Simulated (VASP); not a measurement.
A run of VASP 6.6.1:

The input INCAR:

```
SYSTEM = PbO
PREC = Accurate ; ENCUT = 600
EDIFF = 1E-6 ; ISMEAR = -1
SIGMA = 0.05 ; LREAL = .FALSE.
LASPH = .TRUE. ; NELM = 120
ALGO = Normal ; ISIF = 2
LWAVE = .FALSE. ; LCHARG = .TRUE.
GGA = PE ; LELF = .TRUE.
LVHAR = .TRUE. ; NBANDS = 17
GGA_COMPAT = .FALSE.
```

KPOINTS

```
regular mesh
0
G
  20 20 20
  0 0 0
```

File POSCAR:

```
PbO
1.0
    3.2146977460      0.0000000000      0.0000000000
    0.0000000000      3.2146977460      0.0000000000
    0.0000000000      0.0000000000      3.2146977460
Pb O
1 1
Direct
    0.0000000000      0.0000000000      0.0000000000
    0.5000000000      0.5000000000      0.5000000000
```

Potentials or basis: VASP PAW PBE potentials, release 64 (Pb_d, O).

The run is started by

```console
$ cat potpaw_PBE.64/Pb_d/POTCAR potpaw_PBE.64/O/POTCAR > POTCAR
$ mpirun -np 1 vasp_std > vasp.out
```

Hardware: 1 thread of Intel Xeon 8481C (shared host).

Task: Estimate the wall time of this run.

Result: It took 5.8 min on 1 thread of Intel Xeon 8481C (shared host), peak memory 0.31 GiB. Counts: scf iterations 13, k points 286.
